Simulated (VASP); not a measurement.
**TmH: relaxation of cell and atoms with PBE**

The system is TmH.

```
Tm H
1.0
    -0.07861   -2.35686   -2.43194
    -2.41138   -0.03002   -2.48054
     2.42305    2.51431   -4.94272
Tm H
2 2
Cartesian
  0.0182 -0.1419 -2.5958
  -0.1774 0.2085 -7.3921
  0.0170 0.2069 -4.8640
  -0.0368 -2.4392 -2.3628
```

```yaml
Program: VASP 6.6.1
Task: relaxation of cell and atoms
Functional: PBE
Potentials_or_basis: VASP PAW PBE potentials, release 64 (Tm_3, H), 4f in core
Cutoff: 500 eV
k_mesh: 8 × 8 × 8
Occupations: gaussian, width 0.2 eV
Spin: no spin polarisation
Dipole_correction: no
Further_INCAR_settings: ALGO = Normal; EDIFF = 1e-07; IBRION = 2; EDIFFG = -0.025; NSW = 80; ISIF = 3
```

```json
{"Relaxed volume": "14.27 Å³/atom", "Relaxed cell": "a = 3.438 Å, b = 3.424 Å, c = 5.925 Å, α = 73.21°, β = 73.52°, γ = 60.13°", "Space group after relaxing (to 0.1 Å)": "R-3m (No. 166)", "Energy gained by relaxing": "54.9 meV/atom", "Ionic steps": "16", "Pressure after relaxing": "0.1 GPa", "Largest force after relaxing": "0.023 eV/Å", "Band gap on the k mesh": "zero (bands 10 and 11 overlap by 1.47 eV)"}
```

Forces in eV/Å, atoms in the order of the input:
```
Tm  -0.001 -0.011 -0.003
Tm  -0.002  0.004  0.005
H    0.000 -0.015 -0.004
H    0.003  0.022  0.002
```

The path:
| step | energy change (eV) | largest force (eV/Å) | pressure (GPa) | volume (Å³) |
| --- | --- | --- | --- | --- |
| 1 | 0.0000 | 0.8823 | 2.25 | 56.32 |
| 2 | -0.0958 | 0.5827 | -0.15 | 57.94 |
| 3 | -0.1345 | 0.3421 | -2.40 | 59.78 |
| 4 | -0.1754 | 0.2793 | -0.77 | 58.07 |
| 5 | -0.1870 | 0.2252 | 0.84 | 56.64 |
| 6 | -0.2027 | 0.1515 | 0.53 | 56.82 |
| 7 | -0.2120 | 0.1251 | 0.18 | 57.09 |
| 8 | -0.2147 | 0.0794 | -0.16 | 57.34 |
| 9 | -0.2159 | 0.0419 | -0.56 | 57.67 |
| 10 | -0.2175 | 0.0322 | -0.18 | 57.33 |
| 11 | -0.2178 | 0.0371 | 0.09 | 57.09 |
| 12 | -0.2183 | 0.0330 | 0.07 | 57.11 |
| 13 | -0.2188 | 0.0290 | 0.01 | 57.15 |
| 14 | -0.2193 | 0.0271 | -0.03 | 57.17 |
| 15 | -0.2194 | 0.0266 | -0.07 | 57.20 |
| 16 | -0.2196 | 0.0226 | 0.07 | 57.08 |

Final structure:
```
CELL_PARAMETERS angstrom
0.00055 -2.44066 -2.42140
-2.42100 -0.00058 -2.42149
2.41436 2.42933 -4.83531
ATOMIC_POSITIONS crystal
Tm 0.24847 0.25025 0.25032
Tm 0.75042 0.74985 0.75017
H 0.49002 0.49703 0.51510
H 0.01109 0.00286 0.98441
```

Levels at points of the mesh, in eV from the Fermi level:
| k point | band 6 | band 7 | band 8 | band 9 | band 10 | band 11 | band 12 | band 13 | band 14 |
| --- | --- | --- | --- | --- | --- | --- | --- | --- | --- |
| (0.00, 0.00, 0.00) | -25.02 | -8.58 | -4.46 | -3.15 | 1.23 | 1.31 | 1.79 | 1.86 | 1.88 |
| (0.50, 0.00, 0.00) | -25.15 | -5.65 | -5.50 | -1.37 | -1.35 | 0.37 | 0.40 | 2.85 | 2.87 |
| (0.00, 0.50, 0.00) | -25.16 | -5.66 | -5.47 | -1.40 | -1.34 | 0.42 | 0.43 | 2.81 | 2.81 |
| (0.50, 0.50, 0.00) | -25.12 | -6.37 | -4.48 | -3.13 | -1.36 | 1.23 | 1.32 | 1.74 | 6.11 |
| (0.00, 0.00, 0.50) | -25.03 | -7.22 | -6.91 | -0.39 | -0.02 | 1.92 | 1.93 | 2.00 | 2.02 |
| (0.50, 0.00, 0.50) | -25.12 | -6.38 | -4.48 | -3.13 | -1.34 | 1.24 | 1.31 | 1.64 | 6.18 |
| (0.00, 0.50, 0.50) | -25.12 | -6.37 | -4.48 | -3.13 | -1.36 | 1.23 | 1.32 | 1.74 | 6.12 |
| (0.50, 0.50, 0.50) | -25.16 | -5.66 | -5.47 | -1.40 | -1.34 | 0.42 | 0.43 | 2.81 | 2.81 |

It took 51 min on 1 thread of Intel(R) Xeon(R) Platinum 8259CL CPU @ 2.50GHz (Skylake/Cascade Lake), with other jobs on the host, peak memory 0.35 GiB.

Caveat: spin-orbit coupling is left out, which moves the levels of the heavy elements; the 4f electrons are frozen in the core, so they carry no moment and show no levels. Spin polarisation is off, so any magnetic state and its effect on volume and gap are missing.
